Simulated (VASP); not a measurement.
# AlMoW3 (R3m) in VASP: further runs

The runs below take AlMoW3 through single point, with PBE.

All numbers are computed with VASP 6.6.1; they aren't measurements. Logs are shortened: lines on timing, memory, paths and dates and some standing lists are left out, and cuts for length are marked.

### 1 The cell of the first run

The structure is trigonal, space group R3m (No. 160). Conventional cell: a = 4.568 Å, b = 4.568 Å, c = 13.909 Å, α = 90.00°, β = 90.00°, γ = 120.00°. Al (site symmetry 3m) has 3 Mo at 2.81 Å and 11 W at 2.82 to 3.16 Å within 3.7 Å. Mo (site symmetry 3m) has 11 W at 2.70 to 3.27 Å and 3 Al at 2.81 Å within 3.6 Å. W (site symmetry 3m) has 4 Mo at 2.70 to 3.27 Å and 6 W at 2.75 to 2.88 Å and 4 Al at 2.89 to 3.16 Å within 3.6 Å. W (site symmetry 3m) has 4 Mo at 2.70 to 3.27 Å and 7 W at 2.72 to 3.26 Å and 3 Al at 2.82 Å within 3.6 Å. Within 3.6 Å of W (site symmetry 3m) lie 7 W at 2.72 to 3.26 Å and 3 Mo at 2.75 Å and 4 Al at 2.90 to 3.16 Å.

### 2 Single point, PBE (16.76 Å³/atom)

INCAR

```
SYSTEM = AlMoW3
  PREC = Accurate
  ENCUT = 520
  EDIFF = 1E-6
  ISMEAR = 0
  SIGMA = 0.1
  LREAL = .False.
  LASPH = .True.
  NELM = 80
  ALGO = Fast
  ISIF = 2
  LWAVE = .False.
  LCHARG = .True.
  GGA = PE
  LELF = .True.
  LVHAR = .True.
  NBANDS = 38
```

KPOINTS

```
Automatic mesh
0
Gamma
  12 12 12
  0 0 0
```

POSCAR

```
AlMoW3
1.0
    2.2841004181      1.3187259913      4.6361749399
   -2.2841004181      1.3187259913      4.6361749399
    0.0000000000     -2.6374519825      4.6361749399
Al Mo W
1 1 3
Direct
    0.0006009710      0.0006009710      0.0006009710
    0.4025969815      0.4025969815      0.4025969815
    0.2082609760      0.2082609760      0.2082609760
    0.5964174950      0.5964174950      0.5964174950
    0.7921235765      0.7921235765      0.7921235765
```

Potentials or basis: VASP PAW PBE potentials, release 64 (Al, Mo_sv, W_sv).

Run with:

```sh
$ cat potpaw_PBE.64/Al/POTCAR potpaw_PBE.64/Mo_sv/POTCAR potpaw_PBE.64/W_sv/POTCAR > POTCAR
$ mpirun -np 1 vasp_std > vasp.out
```

OUTCAR:

```text
SYSTEM = AlMoW3
   PREC = Accurate
   ENCUT = 520
   EDIFF = 1E-6
   ISMEAR = 0
   LREAL = .False.
   LASPH = .True.
   NELM = 80
   ISIF = 2
   GGA = PE

 ion  position               nearest neighbor table
   1  0.001  0.001  0.001-   2 2.81   2 2.81   2 2.81   4 2.82   4 2.82   4 2.82   3 2.89   5 2.90
                             5 3.16   5 3.16   5 3.16   3 3.16   3 3.16   3 3.16
   2  0.403  0.403  0.403-   4 2.70   3 2.70   5 2.75   5 2.75   5 2.75   1 2.81   1 2.81   1 2.81
                             3 3.27   3 3.27   3 3.27   4 3.27   4 3.27   4 3.27
   3  0.208  0.208  0.208-   2 2.70   4 2.75   4 2.75   4 2.75   5 2.88   5 2.88   5 2.88   1 2.89
                             1 3.16   1 3.16   1 3.16   2 3.27   2 3.27   2 3.27
   4  0.596  0.596  0.596-   2 2.70   5 2.72   3 2.75   3 2.75   3 2.75   1 2.82   1 2.82   1 2.82
                             5 3.26   5 3.26   5 3.26   2 3.27   2 3.27   2 3.27
   5  0.792  0.792  0.792-   4 2.72   2 2.75   2 2.75   2 2.75   3 2.88   3 2.88   3 2.88   1 2.90
                             1 3.16   1 3.16   1 3.16   4 3.26   4 3.26   4 3.26

  LATTYP: Found a trigonal (rhomboedric) cell.
 ALAT       =     5.3338795481
 COS(alpha) =     0.6332467474

  Lattice vectors:

 A1 = (   2.2841004181,   1.3187259913,   4.6361749399)
 A2 = (  -2.2841004181,   1.3187259913,   4.6361749399)
 A3 = (   0.0000000000,  -2.6374519825,   4.6361749399)

Analysis of symmetry for initial positions (statically):
=====================================================================
 Subroutine PRICEL returns:
 Original cell was already a primitive cell.

 Routine SETGRP: Setting up the symmetry group for a
 trigonal (rhombohedral) supercell.

 Subroutine GETGRP returns: Found  6 space group operations
 (whereof  6 operations were pure point group operations)
 out of a pool of 12 trial point group operations.

The static configuration has the point symmetry C_3v.

Analysis of symmetry for dynamics (positions and initial velocities):
=====================================================================
 Subroutine PRICEL returns:
 Original cell was already a primitive cell.

 Routine SETGRP: Setting up the symmetry group for a
 trigonal (rhombohedral) supercell.

 Subroutine GETGRP returns: Found  6 space group operations
 (whereof  6 operations were pure point group operations)
 out of a pool of 12 trial point group operations.

The dynamic configuration has the point symmetry C_3v.

 Subroutine INISYM returns: Found  6 space group operations
 (whereof  6 operations are pure point group operations),
 and found     1 'primitive' translations

----------------------------------------------------------------------------------------

                                     Primitive cell

  volume of cell :      83.7878

  direct lattice vectors                    reciprocal lattice vectors
     2.284100418  1.318725991  4.636174940     0.218904561  0.126384607  0.071898351
    -2.284100418  1.318725991  4.636174940    -0.218904561  0.126384607  0.071898351
     0.000000000 -2.637451983  4.636174940     0.000000000 -0.252769215  0.071898351

  length of vectors
     5.333879548  5.333879548  5.333879548     0.262795831  0.262795831  0.262795831

  position of ions in fractional coordinates (direct lattice)
     0.000600971  0.000600971  0.000600971
     0.402596981  0.402596981  0.402596981
     0.208260976  0.208260976  0.208260976
     0.596417495  0.596417495  0.596417495
     0.792123577  0.792123577  0.792123577

  ion indices of the primitive-cell ions
   primitive index   ion index
                 1           1
                 2           2
                 3           3
                 4           4
                 5           5

----------------------------------------------------------------------------------------

 KPOINTS: Automatic mesh

Automatic generation of k-mesh.
 Grid dimensions read from file:
 generate k-points for:   12   12   12

 Generating k-lattice:

  Cartesian coordinates                     Fractional coordinates (reciprocal lattice)
     0.018242047  0.010532051  0.005991529     0.083333333 -0.000000000  0.000000000
    -0.018242047  0.010532051  0.005991529    -0.000000000  0.083333333  0.000000000
     0.000000000 -0.021064101  0.005991529     0.000000000  0.000000000  0.083333333

  Length of vectors
     0.021899653  0.021899653  0.021899653

  Shift w.r.t. Gamma in fractional coordinates (k-lattice)
     0.000000000  0.000000000  0.000000000

 Subroutine IBZKPT returns following result:
 ===========================================

 Found    189 irreducible k-points:

 Following reciprocal coordinates:
            Coordinates               Weight
  0.000000  0.000000  0.000000      1.000000
  0.083333  0.000000  0.000000      6.000000
  0.166667  0.000000  0.000000      6.000000
  0.250000 -0.000000  0.000000      6.000000
  0.333333  0.000000  0.000000      6.000000
  0.416667  0.000000  0.000000      6.000000
[... 16 lines left out ...]
  0.500000  0.166667  0.000000     12.000000
 -0.416667  0.166667  0.000000     12.000000
 [... further k-points ...]
   k-points           NKPTS =    189   k-points in BZ     NKDIM =    189   number of bands    NBANDS=     38
   number of dos      NEDOS =    301   number of ions     NIONS =      5
   total plane-waves  NPLWV =  64000
   dimension x,y,z NGX =    40 NGY =   40 NGZ =   40
   dimension x,y,z NGXF=    80 NGYF=   80 NGZF=   80
   ions per type =               1   1   3
   NGX,Y,Z   is equivalent  to a cutoff of  12.47, 12.47, 12.47 a.u.
   NGXF,Y,Z  is equivalent  to a cutoff of  24.93, 24.93, 24.93 a.u.
 SYSTEM =  AlMoW3
   PREC   = accura    normal or accurate (medium, high low for compatibility)
   ISTART =      0    job   : 0-new  1-cont  2-samecut
   ICHARG =      2    charge: 1-file 2-atom 10-const
   ISPIN  =      1    spin polarized calculation?
   LNONCOLLINEAR =      F non collinear calculations
   LSORBIT =      F    spin-orbit coupling
   LASPH  =      T    aspherical Exc in radial PAW
   ENCUT  =  520.0 eV  38.22 Ry    6.18 a.u.   9.92  9.92  9.92*2*pi/ulx,y,z
   NELM   =     80;   NELMIN=  2; NELMDL= -5     # of ELM steps
   EDIFF  = 0.1E-05   stopping-criterion for ELM
   LREAL  =      F    real-space projection
   EDIFFG = 0.1E-04   stopping-criterion for IOM
   NSW    =      0    number of steps for IOM
   IBRION =     -1    ionic relax: 0-MD 1-quasi-New 2-CG
   NFREE  =      0    steps in history (QN), initial steepest desc. (CG)
   ISIF   =      2    stress and relaxation
   ISYM   =      2    0-nonsym 1-usesym 2-fastsym
   POTIM  = 0.5000    time-step for ionic-motion
   TEBEG  =    0.0;   TEEND  =   0.0 temperature during run
   PSTRESS=    0.0 pullay stress
   NELECT =      59.0000    total number of electrons
   NUPDOWN=      -1.0000    fix difference up-down
   EMIN   =  10.00;   EMAX   =-10.00  energy-range for DOS
   EFERMI =   0.00;   METHOD = LEGACY
   ISMEAR =     0;   SIGMA  =   0.10  broadening in eV -4-tet -1-fermi 0-gaus
   EFERMI_NEDOS =   21; number of points for ismear=-14 and -15
   IALGO  =     68    algorithm
   IMIX   =      4    mixing-type and parameters
     AMIX     =   0.40;   BMIX     =  1.00
     AMIX_MAG =   1.60;   BMIX_MAG =  1.00
  volume/ion in A,a.u.               =      16.76       113.09
  Fermi-wavevector in a.u.,A,eV,Ry     =   1.456460  2.752310 28.861708  2.121276
  Thomas-Fermi vector in A             =   2.573376
   LORBIT       =      0    0 simple, 1 ext, 2 COOP (PROOUT), +10 PAW based schemes
   GGA     = PE    functional components
   LHFCALC =     F    Hartree Fock is set to
   AEXX    =    0.0000 exact exchange contribution
   IVDW    =     0    specifies the selected vdW correction
   LEPSILON=     F    determine dielectric tensor
   LRPA    =     F    only Hartree local field effects (RPA)
 non-spin polarized calculation
 RMM-DIIS sequential band-by-band and
 Gauss-broadening in eV      SIGMA  =   0.10
  energy-cutoff  :      520.00
  volume of cell :       83.79
 maximum number of plane-waves:      2292
   NGX = 19   NGY = 19   NGZ = 19

 number of electron      59.0000004 magnetization

 Free energy of the ion-electron system (eV)
  ---------------------------------------------------
  ext. energy  EPLUGINS =         0.00000000
  ---------------------------------------------------
  free energy    TOTEN  =       -53.58912292 eV

  energy without entropy =      -53.57589017  energy(sigma->0) =      -53.58250654

 E-fermi :   9.8777     XC(G=0): -12.6266

 val. band max:        9.8708432997   @ k =  -0.4167   0.5000   0.4167
 cond. band min:       9.8852948890   @ k =  -0.3333   0.4167   0.2500
 fundamental gap:      0.0144515893
 Fermi energy:         9.8777276791

 k-point     1 :       0.0000    0.0000    0.0000
  band No.  band energies     occupation
      1     -64.0639      2.00000
      2     -63.9673      2.00000
      3     -63.8064      2.00000
      4     -50.7805      2.00000
      5     -28.4266      2.00000
      6     -28.4230      2.00000
[... 30 lines left out ...]
     37      12.9995      0.00000
     38      13.0300      0.00000

 k-point     2 :       0.0833    0.0000    0.0000
  band No.  band energies     occupation
      1     -64.0634      2.00000
      2     -63.9672      2.00000
      3     -63.8070      2.00000
      4     -50.7805      2.00000
      5     -28.4450      2.00000
      6     -28.4279      2.00000
[... 30 lines left out ...]
     37      12.9455      0.00000
     38      13.4111      0.00000

 k-point     3 :       0.1667    0.0000    0.0000
  band No.  band energies     occupation
      1     -64.0620      2.00000
      2     -63.9670      2.00000
      3     -63.8087      2.00000
      4     -50.7806      2.00000
      5     -28.4660      2.00000
      6     -28.4405      2.00000
[... 30 lines left out ...]
     37      12.8813      0.00000
[... 781 lines left out ...]
 k-point    23 :       0.5000    0.1667    0.0000
  band No.  band energies     occupation
      1     -64.0562      2.00000
      2     -63.9654      2.00000
      3     -63.8161      2.00000
      4     -50.7811      2.00000
      5     -28.5136      2.00000
      6     -28.4597      2.00000
[... 30 lines left out ...]
     37      12.7645      0.00000
     38      13.0379      0.00000

 k-point    24 :      -0.4167    0.1667    0.0000
  band No.  band energies     occupation
      1     -64.0559      2.00000
      2     -63.9651      2.00000
      3     -63.8167      2.00000
      4     -50.7811      2.00000
      5     -28.5156      2.00000
      6     -28.4661      2.00000
[... 30 lines left out ...]
     37      12.7582      0.00000
     38      12.9931      0.00000

 [... further k-points ...]

------------------------ aborting loop because EDIFF is reached ----------------------------------------

  FORCE on cell =-STRESS in cart. coord.  units (eV):
  Direction    XX          YY          ZZ          XY          YZ          ZX
  --------------------------------------------------------------------------------------
  -------------------------------------------------------------------------------------
  Total       -6.5251570     -6.5251570     -6.5116767      0.0000000     -0.0000000      0.0000000
  in kB     -124.7730307   -124.7730307   -124.5152615      0.0000000     -0.0000000      0.0000000
  external PRESSURE =    -124.6871076 kB  Pullay stress =       0.0000000 kB

 VOLUME and BASIS-vectors are now :
 -----------------------------------------------------------------------------
  energy-cutoff  :      520.00
  volume of cell :       83.79
      direct lattice vectors                 reciprocal lattice vectors
     2.284100418  1.318725991  4.636174940     0.218904561  0.126384607  0.071898351
    -2.284100418  1.318725991  4.636174940    -0.218904561  0.126384607  0.071898351
     0.000000000 -2.637451983  4.636174940     0.000000000 -0.252769215  0.071898351

 POSITION                                       TOTAL-FORCE (eV/Angst)
 -----------------------------------------------------------------------------------
      0.00000      0.00000      0.00836         0.000000     -0.000000     -0.002781
      0.00000      0.00000      5.59953         0.000000     -0.000000     -0.010355
      0.00000      0.00000      2.89660         0.000000     -0.000000     -0.007969
      0.00000      0.00000      8.29529         0.000000      0.000000      0.012034
      0.00000      0.00000     11.01727         0.000000      0.000000      0.009071
 -----------------------------------------------------------------------------------
    total drift:                                0.000000     -0.000000     -0.000055

  FREE ENERGIE OF THE ION-ELECTRON SYSTEM (eV)
  ---------------------------------------------------
  free  energy   TOTEN  =       -53.5891229234 eV

  energy  without entropy=      -53.5758901658  energy(sigma->0) =      -53.58250654
```

Wall time 15 min (1 thread of Intel Xeon 8481C, shared host); peak memory 0.64 GiB.

Results:

| Quantity | Value |
| --- | --- |
| Free energy | -53.5891 eV |
| Pressure | -12.5 GPa |
| Largest force | 0.012 eV/Å |
| Band gap on the k mesh | zero (an odd number of electrons rules out a gap without spin polarisation) |

Forces in eV/Å, atoms in the order of the input:
```
Al   0.000  0.000 -0.003
Mo   0.000  0.000 -0.010
W    0.000  0.000 -0.008
W    0.000  0.000  0.012
W    0.000  0.000  0.009
```

Caveat: the cell stands under tension; spin-orbit coupling is left out, which moves the levels of the heavy elements.

### 3 Single point, PBE

This run uses another cell than the first one, of 15.82 Å³/atom.

INCAR

```
ALGO = Normal ; EDIFF = 1E-6
ENCUT = 500 ; GGA = PE
GGA_COMPAT = False ; ISIF = 2
ISMEAR = 0 ; LASPH = True
LCHARG = True ; LELF = True
LREAL = False ; LVHAR = True
LWAVE = False ; NBANDS = 38
NELM = 120 ; PREC = Accurate
SIGMA = 0.2
```

KPOINTS

```
k-points
0
Gamma
  4 4 4
```

POSCAR

```
AlMoW3
1.0
    2.2358930802      1.2908934717      4.5671599941
   -2.2358930802      1.2908934717      4.5671599941
    0.0000000000     -2.5817869434      4.5671599941
Al Mo W
1 1 3
Direct
   -0.0005625465     -0.0005625465     -0.0005625465
    0.5970539680      0.5970539680      0.5970539680
    0.7921755621      0.7921755621      0.7921755621
    0.4037981672      0.4037981672      0.4037981672
    0.2075348492      0.2075348492      0.2075348492
```

Potentials or basis: VASP PAW PBE potentials, release 64 (Al, Mo_sv, W_sv).

Run with:

```sh
$ cat potpaw_PBE.64/Al/POTCAR potpaw_PBE.64/Mo_sv/POTCAR potpaw_PBE.64/W_sv/POTCAR > POTCAR
$ mpirun -np 1 vasp_std > vasp.out
```

It used 49 s of CPU time on 1 thread of Intel(R) Xeon(R) Processor (Emerald Rapids), with other jobs on the host.

It converged, with:

```
Free energy            : -53.8193 eV
Pressure               : 0.3 GPa
Largest force          : 0.023 eV/Å
Band gap on the k mesh : zero (an odd number of electrons rules out a gap without spin polarisation)
```

Forces on the atoms (eV/Å):
```
Al   0.000  0.000 -0.005
Mo   0.000  0.000  0.020
W    0.000  0.000  0.022
W    0.000  0.000 -0.015
W    0.000  0.000 -0.023
```

Levels at points of the mesh, in eV from the Fermi level:
```tsv
k point	band 27	band 28	band 29	band 30	band 31	band 32
(0.00, 0.00, 0.00)	-1.92	-1.53	-1.32	0.55	0.55	2.67
(0.50, 0.00, 0.00)	-1.82	-1.24	-0.18	0.39	0.65	1.17
(0.50, 0.50, 0.00)	-1.21	-0.93	-0.73	-0.23	1.33	1.79
(0.50, 0.50, 0.50)	-1.48	-1.48	0.81	0.81	2.14	2.28
```

Caveat: the k points lie up to 0.42 Å⁻¹ apart, too coarse for converged energies and pressures of a metal; spin-orbit coupling is left out, which moves the levels of the heavy elements.

The gap in the log of VASP goes by the Fermi energy; the results here count the filled bands.